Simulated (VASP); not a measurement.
# Rh (Pm-3m) in VASP: settings compared, part 2 of 2

VASP 6.6.1. The steps go on from the part before.

## (3) Single point, r2SCAN

This run uses another cell than the first one, of 16.31 Å³/atom.

File POSCAR:

```
Rh
1.0
    2.5361034544      0.0000000000      0.0000000000
    0.0000000000      2.5361034544      0.0000000000
    0.0000000000      0.0000000000      2.5361034544
Rh
1
Direct
    0.0000000000      0.0000000000      0.0000000000
```

File INCAR.step1:

```
  PREC = Accurate
  ENCUT = 550
  ISMEAR = -1
  SIGMA = 0.08
  LREAL = F
  LASPH = T
  NELM = 120
  NBANDS = 14
  GGA = PE
  ALGO = Normal
  EDIFF = 1E-5
  LWAVE = T
  LCHARG = F
  GGA_COMPAT = F
```

File INCAR.step2:

```
  PREC = Accurate
  ENCUT = 550
  EDIFF = 1E-6
  ISMEAR = -1
  SIGMA = 0.08
  LREAL = F
  LASPH = T
  NELM = 120
  ALGO = Normal
  ISIF = 2
  LWAVE = F
  LCHARG = T
  METAGGA = R2SCAN
  LMIXTAU = T
  LELF = T
  LVHAR = T
  NBANDS = 14
  ISTART = 1
  GGA_COMPAT = F
```

File KPOINTS:

```
regular mesh
0
Gamma
  14 14 14
```

Potentials or basis: VASP PAW PBE potentials, release 64 (Rh_pv).

Command:

```sh
$ cat potpaw_PBE.64/Rh_pv/POTCAR > POTCAR
$ cp INCAR.step1 INCAR
$ mpirun -np 1 vasp_std > vasp.out
$ cp INCAR.step2 INCAR
$ mpirun -np 1 vasp_std > vasp.out
```

OUTCAR:

```text
PREC = Accurate
   ENCUT = 550
   EDIFF = 1E-6
   ISMEAR = -1
   LREAL = F
   LASPH = T
   NELM = 120
   ISIF = 2
   METAGGA = R2SCAN
   ISTART = 1

 ion  position               nearest neighbor table
   1  0.000  0.000  0.000-

  LATTYP: Found a simple cubic cell.
 ALAT       =     2.5361034544

  Lattice vectors:

 A1 = (   2.5361034544,   0.0000000000,   0.0000000000)
 A2 = (   0.0000000000,   2.5361034544,   0.0000000000)
 A3 = (   0.0000000000,   0.0000000000,   2.5361034544)

Analysis of symmetry for initial positions (statically):
=====================================================================
 Subroutine PRICEL returns:
 Original cell was already a primitive cell.

 Routine SETGRP: Setting up the symmetry group for a
 simple cubic supercell.

 Subroutine GETGRP returns: Found 48 space group operations
 (whereof 48 operations were pure point group operations)
 out of a pool of 48 trial point group operations.

The static configuration has the point symmetry O_h .

Analysis of symmetry for dynamics (positions and initial velocities):
=====================================================================
 Subroutine PRICEL returns:
 Original cell was already a primitive cell.

 Routine SETGRP: Setting up the symmetry group for a
 simple cubic supercell.

 Subroutine GETGRP returns: Found 48 space group operations
 (whereof 48 operations were pure point group operations)
 out of a pool of 48 trial point group operations.

The dynamic configuration has the point symmetry O_h .

 Subroutine INISYM returns: Found 48 space group operations
 (whereof 48 operations are pure point group operations),
 and found     1 'primitive' translations

----------------------------------------------------------------------------------------

                                     Primitive cell

  volume of cell :      16.3118

  direct lattice vectors                    reciprocal lattice vectors
     2.536103454  0.000000000  0.000000000     0.394305681  0.000000000  0.000000000
     0.000000000  2.536103454  0.000000000     0.000000000  0.394305681  0.000000000
     0.000000000  0.000000000  2.536103454     0.000000000  0.000000000  0.394305681

  length of vectors
     2.536103454  2.536103454  2.536103454     0.394305681  0.394305681  0.394305681

  position of ions in fractional coordinates (direct lattice)
     0.000000000  0.000000000  0.000000000

  ion indices of the primitive-cell ions
   primitive index   ion index
                 1           1

----------------------------------------------------------------------------------------

 KPOINTS: regular mesh

Automatic generation of k-mesh.
 Grid dimensions read from file:
 generate k-points for:   14   14   14

 Generating k-lattice:

  Cartesian coordinates                     Fractional coordinates (reciprocal lattice)
     0.028164692  0.000000000  0.000000000     0.071428571  0.000000000  0.000000000
     0.000000000  0.028164692  0.000000000     0.000000000  0.071428571  0.000000000
     0.000000000  0.000000000  0.028164692     0.000000000  0.000000000  0.071428571

  Length of vectors
     0.028164692  0.028164692  0.028164692

  Shift w.r.t. Gamma in fractional coordinates (k-lattice)
     0.000000000  0.000000000  0.000000000

 Subroutine IBZKPT returns following result:
 ===========================================

 Found    120 irreducible k-points:

 Following reciprocal coordinates:
            Coordinates               Weight
  0.000000  0.000000  0.000000      1.000000
  0.071429  0.000000  0.000000      6.000000
  0.142857  0.000000  0.000000      6.000000
  0.214286  0.000000  0.000000      6.000000
  0.285714  0.000000  0.000000      6.000000
  0.357143  0.000000  0.000000      6.000000
[... 16 lines left out ...]
  0.285714  0.214286  0.000000     24.000000
  0.357143  0.214286  0.000000     24.000000
 [... further k-points ...]
   k-points           NKPTS =    120   k-points in BZ     NKDIM =    120   number of bands    NBANDS=     14
   number of dos      NEDOS =    301   number of ions     NIONS =      1
   total plane-waves  NPLWV =   8000
   dimension x,y,z NGX =    20 NGY =   20 NGZ =   20
   dimension x,y,z NGXF=    40 NGYF=   40 NGZF=   40
   ions per type =               1
   NGX,Y,Z   is equivalent  to a cutoff of  13.11, 13.11, 13.11 a.u.
   NGXF,Y,Z  is equivalent  to a cutoff of  26.22, 26.22, 26.22 a.u.
 SYSTEM =  unknown system
   PREC   = accura    normal or accurate (medium, high low for compatibility)
   ISTART =      1    job   : 0-new  1-cont  2-samecut
   ICHARG =      0    charge: 1-file 2-atom 10-const
   ISPIN  =      1    spin polarized calculation?
   LNONCOLLINEAR =      F non collinear calculations
   LSORBIT =      F    spin-orbit coupling
   LASPH  =      T    aspherical Exc in radial PAW
   ENCUT  =  550.0 eV  40.42 Ry    6.36 a.u.   4.85  4.85  4.85*2*pi/ulx,y,z
   NELM   =    120;   NELMIN=  2; NELMDL=  0     # of ELM steps
   EDIFF  = 0.1E-05   stopping-criterion for ELM
   LREAL  =      F    real-space projection
[... 7 lines left out ...]
   TEBEG  =    0.0;   TEEND  =   0.0 temperature during run
   PSTRESS=    0.0 pullay stress
   NELECT =      15.0000    total number of electrons
   NUPDOWN=      -1.0000    fix difference up-down
   EMIN   =  10.00;   EMAX   =-10.00  energy-range for DOS
   EFERMI =   0.00;   METHOD = LEGACY
   ISMEAR =    -1;   SIGMA  =   0.08  broadening in eV -4-tet -1-fermi 0-gaus
   EFERMI_NEDOS =   21; number of points for ismear=-14 and -15
   IALGO  =     38    algorithm
   IMIX   =      4    mixing-type and parameters
     AMIX     =   0.40;   BMIX     =  1.00
     AMIX_MAG =   1.60;   BMIX_MAG =  1.00
  volume/ion in A,a.u.               =      16.31       110.08
  Fermi-wavevector in a.u.,A,eV,Ry     =   1.591982  3.008411 34.482717  2.534408
  Thomas-Fermi vector in A             =   2.690438
   LORBIT       =      0    0 simple, 1 ext, 2 COOP (PROOUT), +10 PAW based schemes
   METAGGA = R2SCAN    functional components
   LHFCALC =     F    Hartree Fock is set to
   AEXX    =    0.0000 exact exchange contribution
   IVDW    =     0    specifies the selected vdW correction
   LEPSILON=     F    determine dielectric tensor
   LRPA    =     F    only Hartree local field effects (RPA)
 non-spin polarized calculation
  energy-cutoff  :      550.00
  volume of cell :       16.31
 maximum number of plane-waves:       500
 NGX is ok and might be reduce to    20
   NGX =  9   NGY =  9   NGZ =  9

 number of electron      15.0000000 magnetization

 Free energy of the ion-electron system (eV)
  ---------------------------------------------------
  ext. energy  EPLUGINS =         0.00000000
  ---------------------------------------------------
  free energy    TOTEN  =       -23.36098763 eV

  energy without entropy =      -23.32795694  energy(sigma->0) =      -23.34447228

 E-fermi :   9.0623     XC(G=0): -13.6562

 val. band max:        9.0588368369   @ k =   0.5000   0.2143   0.0714
 cond. band min:       9.0801891871   @ k =   0.2857   0.2143   0.0000
 fundamental gap:      0.0213523502
 Fermi energy:         9.0623393835

 k-point     1 :       0.0000    0.0000    0.0000
  band No.  band energies     occupation
      1     -38.3204      2.00000
      2     -38.3204      2.00000
      3     -38.3204      2.00000
      4       2.2766      2.00000
      5       3.7952      2.00000
      6       3.7952      2.00000
      7       9.8122      0.00017
      8       9.8122      0.00017
      9       9.8122      0.00017
     10      26.6254      0.00000
     11      26.6254      0.00000
     12      26.6254      0.00000
     13      27.2634      0.00000
     14      34.1434      0.00000

 k-point     2 :       0.0714    0.0000    0.0000
  band No.  band energies     occupation
      1     -38.3587      2.00000
      2     -38.3172      2.00000
      3     -38.3172      2.00000
      4       2.4276      2.00000
      5       3.8248      2.00000
      6       3.9364      2.00000
      7       9.6842      0.00084
      8       9.6842      0.00084
      9       9.8222      0.00015
     10      25.6018      0.00000
[... 362 lines left out ...]
 k-point    24 :       0.3571    0.2143    0.0000
  band No.  band energies     occupation
      1     -38.8972      2.00000
      2     -38.5559      2.00000
      3     -38.2439      2.00000
      4       4.5751      2.00000
      5       5.3035      2.00000
      6       6.5576      2.00000
      7       8.1478      1.99998
      8       9.1335      0.58231
      9       9.6558      0.00120
     10      18.3379      0.00000
     11      25.0531      0.00000
     12      27.2647      0.00000
     13      29.4332      0.00000
     14      33.1561      0.00000

 [... further k-points ...]

------------------------ aborting loop because EDIFF is reached ----------------------------------------

  FORCE on cell =-STRESS in cart. coord.  units (eV):
  Direction    XX          YY          ZZ          XY          YZ          ZX
  --------------------------------------------------------------------------------------
  -------------------------------------------------------------------------------------
  Total       -0.4550467     -0.4550467     -0.4550467      0.0000000     -0.0000000      0.0000000
  in kB      -44.6956913    -44.6956913    -44.6956913      0.0000000     -0.0000000      0.0000000
  external PRESSURE =     -44.6956913 kB  Pullay stress =       0.0000000 kB

 VOLUME and BASIS-vectors are now :
 -----------------------------------------------------------------------------
  energy-cutoff  :      550.00
  volume of cell :       16.31
      direct lattice vectors                 reciprocal lattice vectors
     2.536103454  0.000000000  0.000000000     0.394305681  0.000000000  0.000000000
     0.000000000  2.536103454  0.000000000     0.000000000  0.394305681  0.000000000
     0.000000000  0.000000000  2.536103454     0.000000000  0.000000000  0.394305681

 POSITION                                       TOTAL-FORCE (eV/Angst)
 -----------------------------------------------------------------------------------
      0.00000      0.00000      0.00000         0.000000      0.000000      0.000000
 -----------------------------------------------------------------------------------
    total drift:                                0.000000      0.000000      0.000000

  FREE ENERGIE OF THE ION-ELECTRON SYSTEM (eV)
  ---------------------------------------------------
  free  energy   TOTEN  =       -23.3609876255 eV

  energy  without entropy=      -23.3279569361  energy(sigma->0) =      -23.34447228
```

It took 82 s on 1 thread of Intel Xeon 8481C, shared host; peak memory 0.15 GiB.

Results:

| Property | Result |
| --- | --- |
| Free energy | -23.3610 eV |
| Pressure | -4.5 GPa |
| Band gap on the k mesh | zero (an odd number of electrons rules out a gap without spin polarisation) |

Caveat: the cell stands under tension; the PAW data sets were made with another functional, which shifts forces and pressure a little.

## (4) Single point, PBE

This run uses another cell than the first one, of 16.31 Å³/atom.

File INCAR:

```
SYSTEM = Rh
ALGO     = Normal         ! electronic algorithm
EDIFF    = 1E-6           ! SCF threshold, eV
ENCUT    = 500            ! plane-wave cutoff, eV
GGA      = PE             ! functional
GGA_COMPAT= .False.      
ISIF     = 2              ! what is computed and relaxed
ISMEAR   = -1             ! smearing method
LASPH    = .True.         ! aspherical terms in the spheres
LCHARG   = .False.        ! write CHGCAR
LREAL    = .False.        ! projectors in reciprocal space
LWAVE    = .False.        ! write WAVECAR
NBANDS   = 14             ! bands
NELM     = 120            ! most SCF steps
PREC     = Accurate       ! precision mode
SIGMA    = 0.08           ! smearing width, eV
```

File KPOINTS:

```
k-points
0
Gamma
  14 14 14
  0 0 0
```

POSCAR is that of step 3.

Command:

```sh
$ cat potpaw_PBE.64/Rh_pv/POTCAR > POTCAR
$ mpirun -np 1 vasp_std > vasp.out
```

It took 24 s on 1 thread of Intel Xeon 8481C, shared host; peak memory 0.13 GiB.

The run converged. Its results:

| Property | Result |
| --- | --- |
| Free energy | -6.4905 eV |
| Pressure | 0.1 GPa |
| Band gap on the k mesh | zero (an odd number of electrons rules out a gap without spin polarisation) |

Levels at points of the mesh, in eV from the Fermi level:
| k point | band 3 | band 4 | band 5 | band 6 | band 7 | band 8 | band 9 | band 10 | band 11 | band 12 |
| --- | --- | --- | --- | --- | --- | --- | --- | --- | --- | --- |
| (0.00, 0.00, 0.00) | -46.00 | -6.73 | -5.07 | -5.07 | 0.74 | 0.74 | 0.74 | 16.79 | 16.79 | 16.79 |
| (0.50, 0.00, 0.00) | -45.94 | -4.45 | -4.30 | -1.34 | -1.34 | 0.00 | 0.94 | 6.15 | 17.52 | 21.21 |
| (0.50, 0.50, 0.00) | -45.89 | -5.52 | -3.62 | -0.94 | -0.94 | 2.28 | 5.63 | 5.63 | 13.21 | 13.50 |
| (0.50, 0.50, 0.50) | -46.54 | -4.40 | -4.40 | -4.40 | 2.42 | 2.42 | 10.19 | 12.03 | 12.03 | 12.03 |

## (5) The runs side by side

```tsv
level	cell	cutoff (eV)	gap on the mesh (eV)	pressure (GPa)
r2SCAN	a = 2.502 Å, 1 atom	550	none	3.7
r2SCAN	a = 2.536 Å, 1 atom	550	none	-4.5
PBE	a = 2.536 Å, 1 atom	500	none	0.1
```

Alike in all rows: task single point; potentials or basis VASP PAW PBE potentials, release 64 (Rh_pv); no spin polarisation; k mesh 14 × 14 × 14; smearing fermi-dirac 0.08 eV.

Caveats: the PAW data sets were made with another functional, which shifts forces and pressure a little (at least some runs); the cell stands under pressure (at least some runs); the cell stands under tension (at least some runs).

Absolute energies hang on the potentials; compare differences alone.

The gap in the log of VASP goes by the Fermi energy; the results here count the filled bands.